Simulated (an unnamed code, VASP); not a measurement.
# ReS in VASP and in the unnamed code

```
Re S
1.0
     0.00000    2.64451    2.64451
     2.61833    0.02618    2.61833
     2.61833    2.61833    0.02618
Re S
1 1
Direct
  0.00000 0.00000 0.00000
  0.25000 0.25000 0.25000
```

Change from the starting cell: strain e4 = +0.02, atoms carried along.

Alike in both runs: task single point; functional PBE; k mesh 12 × 12 × 12; occupations gaussian, width 0.05 eV; collinear spin.

|  | VASP | unnamed code |
| --- | --- | --- |
| version | VASP 6.6.1 | unnamed code |
| potentials or method | VASP PAW PBE potentials, release 64 (Re_sv_GW, S) | scalar-relativistic, plane waves, PAW |
| plane-wave cutoff (eV) | 560 | 420 |
| valence electrons in the cell | 21 | 21 |

VASP gave:

* gap on the k mesh at the Fermi level (eV): none
* pressure (GPa): -0.6
* traceless stress, the component that is largest in VASP (GPa): -2.46
* rms of the force components (eV/Å): 0.217
* net moment per atom (μB): 0.01

Task: Which values does the unnamed code return?

Result: gap on the k mesh at the Fermi level (eV): none; pressure (GPa): 0.1; traceless stress, the component that is largest in VASP (GPa): -2.47; rms of the force components (eV/Å): 0.218; net moment per atom (μB): 0.00.

Atom by atom the forces differ by 0.000 eV/Å (rms over components). A gap of «none» marks a metal or a gap that the smearing closes. The unnamed code's warnings: seeded moment not kept.

Spin-orbit coupling is off throughout.

How long it took:

- unnamed code: 51 s of wall time on 2 threads of an Arm Neoverse V2, started by `dft run input.yaml --threads 2 --pin off --max-ram 2662MiB --backend cpu --events-out ev --progress --plain --runs-dir out`.

Each time is that of a single run on a shared host, so it is rough. A run may also have computed things that aren't shown. The unnamed code was a development build.
